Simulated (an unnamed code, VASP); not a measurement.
## Os in VASP and in the unnamed code

The input POSCAR:

```
Os
1.0
    2.7393806551      0.0000000000      0.0000000000
   -1.3696903275      2.3723732379      0.0000000000
    0.0000000000      0.0000000000      4.3138178725
Os
2
Direct
    0.3333333333      0.6666666667      0.2500000000
    0.6666666667      0.3333333333      0.7500000000
```

Contents of INCAR.step1:

```
SYSTEM = Os
PREC     = Accurate       ! precision mode
ENCUT    = 620            ! plane-wave cutoff, eV
ISMEAR   = -1             ! smearing method
SIGMA    = 0.1            ! smearing width, eV
LREAL    = .False.        ! projectors in reciprocal space
LASPH    = .True.         ! aspherical terms in the spheres
NELM     = 120            ! most SCF steps
NBANDS   = 23             ! bands
GGA      = PE             ! functional
ALGO     = Normal         ! electronic algorithm
EDIFF    = 1E-5           ! SCF threshold, eV
LWAVE    = .True.         ! write WAVECAR
LCHARG   = .False.        ! write CHGCAR
GGA_COMPAT= .False.
```

Contents of INCAR.step2:

```
SYSTEM = Os
PREC     = Accurate       ! precision mode
ENCUT    = 620            ! plane-wave cutoff, eV
EDIFF    = 1E-6           ! SCF threshold, eV
ISMEAR   = -1             ! smearing method
SIGMA    = 0.1            ! smearing width, eV
LREAL    = .False.        ! projectors in reciprocal space
LASPH    = .True.         ! aspherical terms in the spheres
NELM     = 120            ! most SCF steps
ALGO     = Normal         ! electronic algorithm
ISIF     = 2              ! what is computed and relaxed
LWAVE    = .False.        ! write WAVECAR
LCHARG   = .False.        ! write CHGCAR
METAGGA  = R2SCAN         ! meta-GGA
LMIXTAU  = .True.       
NBANDS   = 23             ! bands
ISTART   = 1            
GGA_COMPAT= .False.
```

KPOINTS

```
Automatic mesh
0
Gamma
  14 14 8
  0 0 0
```

Input for the unnamed code:

```yaml
crystal:
  lattice:
    - [2.7393806551, 0.0, 0.0]
    - [-1.3696903275, 2.3723732379, 0.0]
    - [0.0, 0.0, 4.3138178725]
  atoms:
    - { symbol: Os, position: [0.3333333333, 0.6666666667, 0.25] }
    - { symbol: Os, position: [0.6666666667, 0.3333333333, 0.75] }
hamiltonian:
  xc: r2scan
  pseudopotentials:
    kind: paw
    paw:
      Os: "pseudopotentials/Os.paw"
basis:
  ecutwfc: 500
  fft_grid_basis: typed
kpoints:
  mp_grid: { grid: [14, 14, 8], shift: [0, 0, 0] }
magnetization:
  spin_polarized: false
scf:
  occupations: { method: fermi_dirac, width: 0.1 }
  lower_state_search: "off"
output:
  stress: true
```

Alike in both runs: task single point; functional r2SCAN; k mesh 14 × 14 × 8; occupations fermi-dirac, width 0.1 eV; no spin polarisation.

|  | VASP | unnamed code |
| --- | --- | --- |
| version | VASP 6.6.1 | unnamed code |
| potentials or method | VASP PAW PBE potentials, release 64 (Os_sv_GW) | plane waves (500 eV) with PAW, scalar-relativistic |
| plane-wave cutoff (eV) | 620 | 500 |
| valence electrons in the cell | 32 | 32 |

The unnamed code gave:

* pressure (GPa): 0.1
* traceless stress, the component that is largest in VASP (GPa): 0.30

Q: Estimate VASP's values.

A: Pressure (GPa): -0.6; traceless stress, the component that is largest in VASP (GPa): 0.30.

VASP's potentials were made for PBE, not for r2SCAN. The functional is the same, so the differences come from potentials, cutoffs and numerics.

Spin-orbit coupling is off throughout.

Cost of the runs:

- unnamed code: 3.5 s of wall time on 2 threads of an Arm Neoverse V2, started by `dft run input.yaml --threads 2 --pin off --max-ram 5120MiB --backend cpu --events-out ev --progress --plain --runs-dir out`.

Each run was timed once on a host shared with other jobs, which can slow it. A time includes anything else that the run computed. The unnamed code was a development build.
